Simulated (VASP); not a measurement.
Input of a VASP 6.6.1 run:

INCAR

```
PREC = Accurate ; ENCUT = 520
EDIFF = 1E-6 ; ISMEAR = -1
SIGMA = 0.02 ; LREAL = False
LASPH = True ; NELM = 80
ALGO = Normal ; ISIF = 2
LWAVE = False ; LCHARG = False
LDIPOL = True ; IDIPOL = 3
DIPOL = 0.5 0.5 0.306 ; GGA = PE
NBANDS = 15
```

File KPOINTS:

```
regular mesh
0
Gamma
  12 12 1
```

Contents of POSCAR:

```
MgBrF
1.0
    3.4334139354      0.0000000000      0.0000000000
   -1.7167069677      2.9734236898      0.0000000000
    0.0000000000      0.0000000000     29.3741521600
Mg F Br
1 1 1
Direct
    0.3333333333      0.6666666667      0.3152599602
    0.6666666667      0.3333333333      0.3494877342
    0.6666666667      0.3333333333      0.2544277717
```

Potentials or basis: VASP PAW PBE potentials, release 64 (Mg, F, Br).

The run is started by

```console
$ cat potpaw_PBE.64/Mg/POTCAR potpaw_PBE.64/F/POTCAR potpaw_PBE.64/Br/POTCAR > POTCAR
$ mpirun -np 1 vasp_std > vasp.out
```

(1) Estimate the largest force.

(2) Predict the band gap on the k mesh.

## Answers

(1) 0.019 eV/Å.

(2) 1.96 eV.

Time and hardware: the PBE single point behind this (3 atoms in its input) took 2.6 min of wall time on one MPI rank of Intel Xeon Platinum 8259CL (Skylake/Cascade Lake). The host was shared with other jobs, which can slow a run.
